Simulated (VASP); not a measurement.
# SnTe in VASP: further runs

SnTe is run at these levels: PBEsol; tasks: single point.

Everything below comes from runs of VASP 6.6.1. Logs are shortened: lines on timing, memory, paths and dates and some standing lists are left out, and cuts for length are marked.

## 1. The cell of the first run

The structure is cubic, space group Fm-3m (No. 225). Conventional cell: a = 6.320 Å, b = 6.320 Å, c = 6.320 Å, α = 90.00°, β = 90.00°, γ = 90.00°. Within 4.2 Å of Sn (site symmetry m-3m) lie 6 Te at 3.16 Å. Within 4.2 Å of Te (site symmetry m-3m) lie 6 Sn at 3.16 Å.

## 2. Single point, PBEsol (31.56 Å³/atom)

Contents of INCAR:

```
SYSTEM = SnTe
PREC = Accurate
ENCUT = 500
EDIFF = 1E-6
ISMEAR = 0
SIGMA = 0.05
LREAL = .False.
LASPH = .True.
NELM = 120
ALGO = Normal
ISIF = 2
LWAVE = .False.
LCHARG = .False.
GGA = PS
NBANDS = 17
GGA_COMPAT = .False.
```

Contents of KPOINTS:

```
regular mesh
0
Gamma
  8 8 8
  0 0 0
```

Contents of POSCAR:

```
SnTe
1.0
    0.0000000000      3.1600970396      3.1600970396
    3.1600970396      0.0000000000      3.1600970396
    3.1600970396      3.1600970396      0.0000000000
Sn Te
1 1
Direct
    0.5000000000      0.5000000000      0.5000000000
    0.0000000000      0.0000000000      0.0000000000
```

Potentials or basis: VASP PAW PBE potentials, release 64 (Sn_d, Te).

The run is started by

```console
cat potpaw_PBE.64/Sn_d/POTCAR potpaw_PBE.64/Te/POTCAR > POTCAR
mpirun -np 1 vasp_std > vasp.out
```

OUTCAR:

```text
SYSTEM = SnTe
   PREC = Accurate
   ENCUT = 500
   EDIFF = 1E-6
   ISMEAR = 0
   LREAL = .False.
   LASPH = .True.
   NELM = 120
   ISIF = 2
   GGA = PS

 ion  position               nearest neighbor table
   1  0.500  0.500  0.500-   2 3.16   2 3.16   2 3.16   2 3.16   2 3.16   2 3.16
   2  0.000  0.000  0.000-   1 3.16   1 3.16   1 3.16   1 3.16   1 3.16   1 3.16

  LATTYP: Found a face centered cubic cell.
 ALAT       =     6.3201940792

  Lattice vectors:

 A1 = (   0.0000000000,   3.1600970396,   3.1600970396)
 A2 = (   3.1600970396,   0.0000000000,   3.1600970396)
 A3 = (   3.1600970396,   3.1600970396,   0.0000000000)

Analysis of symmetry for initial positions (statically):
=====================================================================
 Subroutine PRICEL returns:
 Original cell was already a primitive cell.

 Routine SETGRP: Setting up the symmetry group for a
 face centered cubic supercell.

 Subroutine GETGRP returns: Found 48 space group operations
 (whereof 48 operations were pure point group operations)
 out of a pool of 48 trial point group operations.

The static configuration has the point symmetry O_h .

Analysis of symmetry for dynamics (positions and initial velocities):
=====================================================================
 Subroutine PRICEL returns:
 Original cell was already a primitive cell.

 Routine SETGRP: Setting up the symmetry group for a
 face centered cubic supercell.

 Subroutine GETGRP returns: Found 48 space group operations
 (whereof 48 operations were pure point group operations)
 out of a pool of 48 trial point group operations.

The dynamic configuration has the point symmetry O_h .

 Subroutine INISYM returns: Found 48 space group operations
 (whereof 48 operations are pure point group operations),
 and found     1 'primitive' translations

----------------------------------------------------------------------------------------

                                     Primitive cell

  volume of cell :      63.1148

  direct lattice vectors                    reciprocal lattice vectors
     0.000000000  3.160097040  3.160097040    -0.158222989  0.158222989  0.158222989
     3.160097040  0.000000000  3.160097040     0.158222989 -0.158222989  0.158222989
     3.160097040  3.160097040  0.000000000     0.158222989  0.158222989 -0.158222989

  length of vectors
     4.469052092  4.469052092  4.469052092     0.274050256  0.274050256  0.274050256

  position of ions in fractional coordinates (direct lattice)
     0.500000000  0.500000000  0.500000000
     0.000000000  0.000000000  0.000000000

  ion indices of the primitive-cell ions
   primitive index   ion index
                 1           1
                 2           2

----------------------------------------------------------------------------------------

 KPOINTS: regular mesh

Automatic generation of k-mesh.
 Grid dimensions read from file:
 generate k-points for:    8    8    8

 Generating k-lattice:

  Cartesian coordinates                     Fractional coordinates (reciprocal lattice)
    -0.019777874  0.019777874  0.019777874     0.125000000  0.000000000  0.000000000
     0.019777874 -0.019777874  0.019777874     0.000000000  0.125000000  0.000000000
     0.019777874  0.019777874 -0.019777874     0.000000000  0.000000000  0.125000000

  Length of vectors
     0.034256282  0.034256282  0.034256282

  Shift w.r.t. Gamma in fractional coordinates (k-lattice)
     0.000000000  0.000000000  0.000000000

 Subroutine IBZKPT returns following result:
 ===========================================

 Found     29 irreducible k-points:

 Following reciprocal coordinates:
            Coordinates               Weight
  0.000000  0.000000  0.000000      1.000000
  0.125000  0.000000  0.000000      8.000000
  0.250000  0.000000  0.000000      8.000000
  0.375000  0.000000  0.000000      8.000000
  0.500000  0.000000  0.000000      4.000000
  0.125000  0.125000  0.000000      6.000000
[... 16 lines left out ...]
  0.500000  0.250000  0.125000     48.000000
 -0.375000  0.250000  0.125000     24.000000
 [... further k-points ...]
   k-points           NKPTS =     29   k-points in BZ     NKDIM =     29   number of bands    NBANDS=     17
   number of dos      NEDOS =    301   number of ions     NIONS =      2
   total plane-waves  NPLWV =  46656
   dimension x,y,z NGX =    36 NGY =   36 NGZ =   36
   dimension x,y,z NGXF=    72 NGYF=   72 NGZF=   72
   ions per type =               1   1
   NGX,Y,Z   is equivalent  to a cutoff of  13.39, 13.39, 13.39 a.u.
   NGXF,Y,Z  is equivalent  to a cutoff of  26.78, 26.78, 26.78 a.u.
 SYSTEM =  SnTe
   PREC   = accura    normal or accurate (medium, high low for compatibility)
   ISTART =      0    job   : 0-new  1-cont  2-samecut
   ICHARG =      2    charge: 1-file 2-atom 10-const
   ISPIN  =      1    spin polarized calculation?
   LNONCOLLINEAR =      F non collinear calculations
   LSORBIT =      F    spin-orbit coupling
   LASPH  =      T    aspherical Exc in radial PAW
   ENCUT  =  500.0 eV  36.75 Ry    6.06 a.u.   8.15  8.15  8.15*2*pi/ulx,y,z
   NELM   =    120;   NELMIN=  2; NELMDL= -5     # of ELM steps
   EDIFF  = 0.1E-05   stopping-criterion for ELM
   LREAL  =      F    real-space projection
   EDIFFG = 0.1E-04   stopping-criterion for IOM
   NSW    =      0    number of steps for IOM
   IBRION =     -1    ionic relax: 0-MD 1-quasi-New 2-CG
   NFREE  =      0    steps in history (QN), initial steepest desc. (CG)
   ISIF   =      2    stress and relaxation
   ISYM   =      2    0-nonsym 1-usesym 2-fastsym
   POTIM  = 0.5000    time-step for ionic-motion
   TEBEG  =    0.0;   TEEND  =   0.0 temperature during run
   PSTRESS=    0.0 pullay stress
   NELECT =      20.0000    total number of electrons
   NUPDOWN=      -1.0000    fix difference up-down
   EMIN   =  10.00;   EMAX   =-10.00  energy-range for DOS
   EFERMI =   0.00;   METHOD = LEGACY
   ISMEAR =     0;   SIGMA  =   0.05  broadening in eV -4-tet -1-fermi 0-gaus
   EFERMI_NEDOS =   21; number of points for ismear=-14 and -15
   IALGO  =     38    algorithm
   IMIX   =      4    mixing-type and parameters
     AMIX     =   0.40;   BMIX     =  1.00
     AMIX_MAG =   1.60;   BMIX_MAG =  1.00
  volume/ion in A,a.u.               =      31.56       212.96
  Fermi-wavevector in a.u.,A,eV,Ry     =   1.116112  2.109146 16.948857  1.245706
  Thomas-Fermi vector in A             =   2.252723
   LORBIT       =      0    0 simple, 1 ext, 2 COOP (PROOUT), +10 PAW based schemes
   GGA     = PS    functional components
   LHFCALC =     F    Hartree Fock is set to
   AEXX    =    0.0000 exact exchange contribution
   IVDW    =     0    specifies the selected vdW correction
   LEPSILON=     F    determine dielectric tensor
   LRPA    =     F    only Hartree local field effects (RPA)
 non-spin polarized calculation
 Gauss-broadening in eV      SIGMA  =   0.05
  energy-cutoff  :      500.00
  volume of cell :       63.11
 maximum number of plane-waves:      1639
 NGX is ok and might be reduce to    36

 number of electron      19.9999999 magnetization

 Free energy of the ion-electron system (eV)
  ---------------------------------------------------
  ext. energy  EPLUGINS =         0.00000000
  ---------------------------------------------------
  free energy    TOTEN  =        -8.33600687 eV

  energy without entropy =       -8.33589322  energy(sigma->0) =       -8.33595005

 E-fermi :   6.7063     XC(G=0):  -9.6151

 val. band max:        6.6480758807   @ k =   0.5000   0.0000   0.0000
 cond. band min:       6.7645007672   @ k =   0.5000   0.0000   0.0000
 fundamental gap:      0.1164248866
 Fermi energy:         6.7062883239

 k-point     1 :       0.0000    0.0000    0.0000
  band No.  band energies     occupation
      1     -15.0888      2.00000
      2     -15.0888      2.00000
      3     -15.0823      2.00000
      4     -15.0823      2.00000
      5     -15.0823      2.00000
      6      -6.0608      2.00000
[... 9 lines left out ...]
     16      11.4252      0.00000
     17      13.4030      0.00000

 k-point     2 :       0.1250    0.0000    0.0000
  band No.  band energies     occupation
      1     -15.0893      2.00000
      2     -15.0893      2.00000
      3     -15.0820      2.00000
      4     -15.0814      2.00000
      5     -15.0814      2.00000
      6      -5.9306      2.00000
[... 9 lines left out ...]
     16      11.7460      0.00000
     17      14.4958      0.00000

 k-point     3 :       0.2500    0.0000    0.0000
  band No.  band energies     occupation
      1     -15.0911      2.00000
      2     -15.0911      2.00000
      3     -15.0815      2.00000
      4     -15.0790      2.00000
      5     -15.0790      2.00000
      6      -5.5645      2.00000
[... 9 lines left out ...]
     16      12.6322      0.00000
     17      16.4697      0.00000

 k-point     4 :       0.3750    0.0000    0.0000
  band No.  band energies     occupation
      1     -15.0930      2.00000
      2     -15.0930      2.00000
      3     -15.0809      2.00000
      4     -15.0765      2.00000
      5     -15.0765      2.00000
      6      -5.0736      2.00000
[... 9 lines left out ...]
     16      14.0072      0.00000
     17      16.8747      0.00000
[... 343 lines left out ...]
      1     -15.0955      2.00000
      2     -15.0887      2.00000
      3     -15.0825      2.00000
      4     -15.0772      2.00000
      5     -15.0768      2.00000
      6      -5.2686      2.00000
[... 9 lines left out ...]
     16      14.7299      0.00000
     17      14.9465      0.00000

 k-point    23 :       0.5000    0.2500    0.1250
  band No.  band energies     occupation
      1     -15.0967      2.00000
      2     -15.0902      2.00000
      3     -15.0809      2.00000
      4     -15.0765      2.00000
      5     -15.0750      2.00000
      6      -4.8423      2.00000
[... 9 lines left out ...]
     16      14.9021      0.00000
     17      16.2288      0.00000

 k-point    24 :      -0.3750    0.2500    0.1250
  band No.  band energies     occupation
      1     -15.0970      2.00000
      2     -15.0911      2.00000
      3     -15.0794      2.00000
      4     -15.0773      2.00000
      5     -15.0741      2.00000
      6      -4.6168      2.00000
[... 9 lines left out ...]
     16      16.0528      0.00000
     17      16.1144      0.00000

 [... further k-points ...]
[... 5 lines left out ...]
  --------------------------------------------------------------------------------------
  -------------------------------------------------------------------------------------
  Total       -0.2801664     -0.2801664     -0.2801664      0.0000000      0.0000000      0.0000000
  in kB       -7.1120603     -7.1120603     -7.1120603      0.0000000      0.0000000      0.0000000
  external PRESSURE =      -7.1120603 kB  Pullay stress =       0.0000000 kB

 VOLUME and BASIS-vectors are now :
 -----------------------------------------------------------------------------
  energy-cutoff  :      500.00
  volume of cell :       63.11
      direct lattice vectors                 reciprocal lattice vectors
     0.000000000  3.160097040  3.160097040    -0.158222989  0.158222989  0.158222989
     3.160097040  0.000000000  3.160097040     0.158222989 -0.158222989  0.158222989
     3.160097040  3.160097040  0.000000000     0.158222989  0.158222989 -0.158222989

 POSITION                                       TOTAL-FORCE (eV/Angst)
 -----------------------------------------------------------------------------------
      3.16010      3.16010      3.16010         0.000000     -0.000000     -0.000000
      0.00000      0.00000      0.00000        -0.000000      0.000000      0.000000
 -----------------------------------------------------------------------------------
    total drift:                                0.000000      0.000000      0.000000

  FREE ENERGIE OF THE ION-ELECTRON SYSTEM (eV)
  ---------------------------------------------------
  free  energy   TOTEN  =        -8.3360068666 eV

  energy  without entropy=       -8.3358932244  energy(sigma->0) =       -8.33595005
```

It took 33 s on 1 thread of Intel Xeon 8259CL, shared host; peak memory 0.21 GiB.

What came out:

* Free energy: -8.3360 eV
* Pressure: -0.7 GPa
* Band gap on the k mesh: 0.12 eV

Levels at points of the mesh, in eV from the valence-band top:
| k point | band 6 | band 7 | band 8 | band 9 | band 10 | band 11 | band 12 | band 13 | band 14 | band 15 |
| --- | --- | --- | --- | --- | --- | --- | --- | --- | --- | --- |
| (0.00, 0.00, 0.00) | -12.71 | -4.70 | -2.06 | -2.06 | -2.06 | 3.36 | 3.36 | 3.36 | 4.78 | 4.78 |
| (0.50, 0.00, 0.00) | -11.44 | -8.27 | -1.73 | -1.73 | 0.00 | 0.12 | 0.41 | 0.41 | 7.71 | 8.72 |
| (0.50, 0.50, 0.00) | -11.15 | -6.44 | -5.49 | -3.66 | -3.66 | 2.18 | 4.92 | 4.92 | 6.35 | 9.06 |

Caveat: semilocal functionals underestimate gaps, and a narrow one can read as zero; the PAW data sets were made with another functional, which shifts forces and pressure a little; spin-orbit coupling is left out, which moves the levels of the heavy elements. A k mesh can miss the band edges.

(Part 1 of 2 ends here.)
